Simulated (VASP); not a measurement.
# NbSi (Fm-3m) in VASP: a series of runs

NbSi is run at these levels: PBE; tasks: single point, relaxation of cell and atoms.

Everything below comes from runs of VASP 6.6.1. Logs are shortened: lines on timing, memory, paths and dates and some standing lists are left out, and cuts for length are marked.

## Step 1: The cell of the first run

The structure is cubic, space group Fm-3m (No. 225). The conventional cell has a = 5.152 Å, b = 5.152 Å, c = 5.152 Å, α = 90.00°, β = 90.00°, γ = 90.00°. Within 3.4 Å of Nb (site symmetry m-3m) lie 6 Si at 2.58 Å. Within 3.4 Å of Si (site symmetry m-3m) lie 6 Nb at 2.58 Å.

## Step 2: Single point, PBE

INCAR

```
SYSTEM = NbSi
PREC     = Accurate       ! precision mode
ENCUT    = 500            ! plane-wave cutoff, eV
EDIFF    = 1E-6           ! SCF threshold, eV
ISMEAR   = 0              ! smearing method
SIGMA    = 0.1            ! smearing width, eV
LREAL    = .FALSE.        ! projectors in reciprocal space
LASPH    = .TRUE.         ! aspherical terms in the spheres
NELM     = 120            ! most SCF steps
ALGO     = Normal         ! electronic algorithm
ISIF     = 2              ! what is computed and relaxed
LWAVE    = .FALSE.        ! write WAVECAR
LCHARG   = .FALSE.        ! write CHGCAR
GGA      = PE             ! functional
NBANDS   = 16             ! bands
GGA_COMPAT= .FALSE.
```

KPOINTS

```
Automatic mesh
0
G
  6 6 6
  0 0 0
```

POSCAR

```
NbSi
1.0
    0.0000000000      2.5760902383      2.5760902383
    2.5760902383      0.0000000000      2.5760902383
    2.5760902383      2.5760902383      0.0000000000
Nb Si
1 1
Direct
    0.0000000000      0.0000000000      0.0000000000
    0.5000000000      0.5000000000      0.5000000000
```

Potentials or basis: VASP PAW PBE potentials, release 64 (Nb_sv, Si).

Launch:

```sh
cat potpaw_PBE.64/Nb_sv/POTCAR potpaw_PBE.64/Si/POTCAR > POTCAR
mpirun -np 1 vasp_std > vasp.out
```

OUTCAR:

```text
SYSTEM = NbSi
   PREC = Accurate
   ENCUT = 500
   EDIFF = 1E-6
   ISMEAR = 0
   LREAL = .FALSE.
   LASPH = .TRUE.
   NELM = 120
   ISIF = 2
   GGA = PE

 ion  position               nearest neighbor table
   1  0.000  0.000  0.000-   2 2.58   2 2.58   2 2.58   2 2.58   2 2.58   2 2.58
   2  0.500  0.500  0.500-   1 2.58   1 2.58   1 2.58   1 2.58   1 2.58   1 2.58

  LATTYP: Found a face centered cubic cell.
 ALAT       =     5.1521804766

  Lattice vectors:

 A1 = (   0.0000000000,   2.5760902383,   2.5760902383)
 A2 = (   2.5760902383,   0.0000000000,   2.5760902383)
 A3 = (   2.5760902383,   2.5760902383,   0.0000000000)

Analysis of symmetry for initial positions (statically):
=====================================================================
 Subroutine PRICEL returns:
 Original cell was already a primitive cell.

 Routine SETGRP: Setting up the symmetry group for a
 face centered cubic supercell.

 Subroutine GETGRP returns: Found 48 space group operations
 (whereof 48 operations were pure point group operations)
 out of a pool of 48 trial point group operations.

The static configuration has the point symmetry O_h .

Analysis of symmetry for dynamics (positions and initial velocities):
=====================================================================
 Subroutine PRICEL returns:
 Original cell was already a primitive cell.

 Routine SETGRP: Setting up the symmetry group for a
 face centered cubic supercell.

 Subroutine GETGRP returns: Found 48 space group operations
 (whereof 48 operations were pure point group operations)
 out of a pool of 48 trial point group operations.

The dynamic configuration has the point symmetry O_h .

 Subroutine INISYM returns: Found 48 space group operations
 (whereof 48 operations are pure point group operations),
 and found     1 'primitive' translations

----------------------------------------------------------------------------------------

                                     Primitive cell

  volume of cell :      34.1911

  direct lattice vectors                    reciprocal lattice vectors
     0.000000000  2.576090238  2.576090238    -0.194092580  0.194092580  0.194092580
     2.576090238  0.000000000  2.576090238     0.194092580 -0.194092580  0.194092580
     2.576090238  2.576090238  0.000000000     0.194092580  0.194092580 -0.194092580

  length of vectors
     3.643141753  3.643141753  3.643141753     0.336178209  0.336178209  0.336178209

  position of ions in fractional coordinates (direct lattice)
     0.000000000  0.000000000  0.000000000
     0.500000000  0.500000000  0.500000000

[... 69 lines left out ...]
   EDIFFG = 0.1E-04   stopping-criterion for IOM
   NSW    =      0    number of steps for IOM
   IBRION =     -1    ionic relax: 0-MD 1-quasi-New 2-CG
   NFREE  =      0    steps in history (QN), initial steepest desc. (CG)
   ISIF   =      2    stress and relaxation
   ISYM   =      2    0-nonsym 1-usesym 2-fastsym
   POTIM  = 0.5000    time-step for ionic-motion
   TEBEG  =    0.0;   TEEND  =   0.0 temperature during run
   PSTRESS=    0.0 pullay stress
   NELECT =      17.0000    total number of electrons
   NUPDOWN=      -1.0000    fix difference up-down
   EMIN   =  10.00;   EMAX   =-10.00  energy-range for DOS
   EFERMI =   0.00;   METHOD = LEGACY
   ISMEAR =     0;   SIGMA  =   0.10  broadening in eV -4-tet -1-fermi 0-gaus
   EFERMI_NEDOS =   21; number of points for ismear=-14 and -15
   IALGO  =     38    algorithm
   IMIX   =      4    mixing-type and parameters
     AMIX     =   0.40;   BMIX     =  1.00
     AMIX_MAG =   1.60;   BMIX_MAG =  1.00
  volume/ion in A,a.u.               =      17.10       115.37
  Fermi-wavevector in a.u.,A,eV,Ry     =   1.296941  2.450862 22.885745  1.682055
  Thomas-Fermi vector in A             =   2.428365
   LORBIT       =      0    0 simple, 1 ext, 2 COOP (PROOUT), +10 PAW based schemes
   GGA     = PE    functional components
   LHFCALC =     F    Hartree Fock is set to
   AEXX    =    0.0000 exact exchange contribution
   IVDW    =     0    specifies the selected vdW correction
   LEPSILON=     F    determine dielectric tensor
   LRPA    =     F    only Hartree local field effects (RPA)
 non-spin polarized calculation
 Gauss-broadening in eV      SIGMA  =   0.10
  energy-cutoff  :      500.00
  volume of cell :       34.19
 maximum number of plane-waves:       893
 NGX is ok and might be reduce to    28
   NGX = 13   NGY = 13   NGZ = 13

 number of electron      17.0000002 magnetization

 Free energy of the ion-electron system (eV)
  ---------------------------------------------------
  ext. energy  EPLUGINS =         0.00000000
  ---------------------------------------------------
  free energy    TOTEN  =       -16.11569855 eV

  energy without entropy =      -16.10823871  energy(sigma->0) =      -16.11196863

 E-fermi :  10.3087     XC(G=0): -11.5802

 val. band max:       10.2647659469   @ k =   0.5000   0.5000   0.0000
 cond. band min:      10.3567567930   @ k =   0.5000   0.3333   0.1667
 fundamental gap:      0.0919908460
 Fermi energy:        10.3087394998

 k-point     1 :       0.0000    0.0000    0.0000
  band No.  band energies     occupation
      1     -45.1170      2.00000
      2     -21.1299      2.00000
      3     -21.1299      2.00000
      4     -21.1299      2.00000
      5      -0.4230      2.00000
      6       8.9652      2.00000
[... 281 lines left out ...]
      3     -21.2307      2.00000
      4     -21.2066      2.00000
      5       2.2603      2.00000
      6       6.6786      2.00000
[... 8 lines left out ...]
     15      20.4576      0.00000
     16      20.8693      0.00000

------------------------ aborting loop because EDIFF is reached ----------------------------------------

  FORCE on cell =-STRESS in cart. coord.  units (eV):
  Direction    XX          YY          ZZ          XY          YZ          ZX
  --------------------------------------------------------------------------------------
  -------------------------------------------------------------------------------------
  Total       -0.0805569     -0.0805569     -0.0805569      0.0000000     -0.0000000      0.0000000
  in kB       -3.7748548     -3.7748548     -3.7748548      0.0000000     -0.0000000      0.0000000
  external PRESSURE =      -3.7748548 kB  Pullay stress =       0.0000000 kB

 VOLUME and BASIS-vectors are now :
 -----------------------------------------------------------------------------
  energy-cutoff  :      500.00
  volume of cell :       34.19
      direct lattice vectors                 reciprocal lattice vectors
     0.000000000  2.576090238  2.576090238    -0.194092580  0.194092580  0.194092580
     2.576090238  0.000000000  2.576090238     0.194092580 -0.194092580  0.194092580
     2.576090238  2.576090238  0.000000000     0.194092580  0.194092580 -0.194092580

 POSITION                                       TOTAL-FORCE (eV/Angst)
 -----------------------------------------------------------------------------------
      0.00000      0.00000      0.00000         0.000000     -0.000000      0.000000
      2.57609      2.57609      2.57609         0.000000      0.000000      0.000000
 -----------------------------------------------------------------------------------
    total drift:                               -0.000000      0.000000      0.000000

  FREE ENERGIE OF THE ION-ELECTRON SYSTEM (eV)
  ---------------------------------------------------
  free  energy   TOTEN  =       -16.1156985542 eV

  energy  without entropy=      -16.1082387074  energy(sigma->0) =      -16.11196863
```

OSZICAR:

```text
N       E                     dE             d eps       ncg     rms          rms(c)
DAV:   1     0.122060258739E+03    0.12206E+03   -0.81543E+03   512   0.973E+02
DAV:   2    -0.118756885340E+02   -0.13394E+03   -0.12699E+03   648   0.324E+02
DAV:   3    -0.172306547164E+02   -0.53550E+01   -0.52273E+01   824   0.552E+01
DAV:   4    -0.174015438902E+02   -0.17089E+00   -0.17080E+00   640   0.890E+00
DAV:   5    -0.174072030869E+02   -0.56592E-02   -0.56587E-02   808   0.151E+00    0.859E+00
DAV:   6    -0.161059624220E+02    0.13012E+01   -0.31215E+00   832   0.157E+01    0.263E+00
DAV:   7    -0.161148502401E+02   -0.88878E-02   -0.13933E-01   600   0.278E+00    0.159E+00
DAV:   8    -0.161159281787E+02   -0.10779E-02   -0.21122E-02   872   0.108E+00    0.332E-01
DAV:   9    -0.161156917284E+02    0.23645E-03   -0.15222E-03   776   0.353E-01    0.159E-01
DAV:  10    -0.161157215674E+02   -0.29839E-04   -0.37390E-04   680   0.205E-01    0.259E-02
DAV:  11    -0.161156992542E+02    0.22313E-04   -0.43788E-05   808   0.737E-02    0.745E-03
DAV:  12    -0.161156985542E+02    0.69999E-06   -0.17417E-06   536   0.101E-02
   1 F= -.16115699E+02 E0= -.16111969E+02  d E =-.745985E-02
```

Run time: 9.5 s. Hardware: 1 thread of Intel Xeon 6975P-C, shared host; peak memory 0.15 GiB.

What came out:

```yaml
Free_energy: -16.1157 eV
Pressure: -0.4 GPa
```

## Step 3: Relaxation of cell and atoms, PBE

This run uses another cell than the first one, of 16.43 Å³/atom, 0.961 times its volume.

INCAR

```
PREC = Accurate
ENCUT = 500
EDIFF = 1E-7
ISMEAR = 0
SIGMA = 0.1
LREAL = F
LASPH = T
NELM = 120
ALGO = Normal
ISIF = 3
LWAVE = F
LCHARG = F
GGA = PE
IBRION = 2
NSW = 90
EDIFFG = -0.04
GGA_COMPAT = F
NELMIN = 4
```

KPOINTS

```
regular mesh
0
Gamma
  6 6 6
```

POSCAR

```
NbSi
1.0
    0.0000000000      2.5420697700      2.5420697700
    2.5420697700      0.0000000000      2.5420697700
    2.5420697700      2.5420697700      0.0000000000
Nb Si
1 1
Direct
    0.0000000000      0.0000000000      0.0000000000
    0.5000000000      0.5000000000      0.5000000000
```

Potentials or basis: VASP PAW PBE potentials, release 64 (Nb_sv, Si).

Launch:

```sh
cat potpaw_PBE.64/Nb_sv/POTCAR potpaw_PBE.64/Si/POTCAR > POTCAR
mpirun -np 1 vasp_std > vasp.out
```

It took 20 s on 1 thread of Intel Xeon 6975P-C, shared host; peak memory 0.16 GiB.

Results (log left out):

```yaml
Free_energy: -16.1151 eV
Relaxed_volume: 17.07 Å³/atom
Relaxed_cell: a = 3.641 Å, b = 3.641 Å, c = 3.641 Å, α = 60.00°, β = 60.00°, γ = 60.00°
Space_group_after_relaxing_to_0.05_Å: Fm-3m (No. 225)
Energy_gained_by_relaxing: 11.7 meV/atom
Ionic_steps: 3
Pressure_after_relaxing: -0.1 GPa
```

The path:
| step | energy change (eV) | largest force (eV/Å) | pressure (GPa) | volume (Å³) |
| --- | --- | --- | --- | --- |
| 1 | 0.0000 | 0.0000 | 6.15 | 32.85 |
| 2 | 0.0190 | 0.0000 | -7.16 | 35.94 |
| 3 | -0.0235 | 0.0000 | -0.08 | 34.13 |

Final structure:
```cif
data_structure
_symmetry_space_group_name_H-M 'P 1'
_symmetry_Int_Tables_number 1
_cell_length_a 3.6411
_cell_length_b 3.6411
_cell_length_c 3.6411
_cell_angle_alpha 60.000
_cell_angle_beta 60.000
_cell_angle_gamma 60.000
_cell_volume 34.13
loop_
_atom_site_label
_atom_site_type_symbol
_atom_site_fract_x
_atom_site_fract_y
_atom_site_fract_z
_atom_site_occupancy
Nb1 Nb 0.00000 0.00000 0.00000 1
Si1 Si 0.50000 0.50000 0.50000 1
```

Levels at points of the mesh, in eV from the Fermi level:
```
           k point  band 5  band 6  band 7  band 8  band 9  band 10  band 11  band 12
(0.00, 0.00, 0.00)  -10.74   -1.35   -1.35   -1.35   -0.82    -0.82     2.35     2.35
(0.50, 0.00, 0.00)   -7.30   -5.99   -3.28   -3.28    1.17     1.17     2.40     4.28
(0.50, 0.50, 0.00)   -8.48   -3.58   -3.26   -0.04   -0.04     0.24     1.83     1.83
```
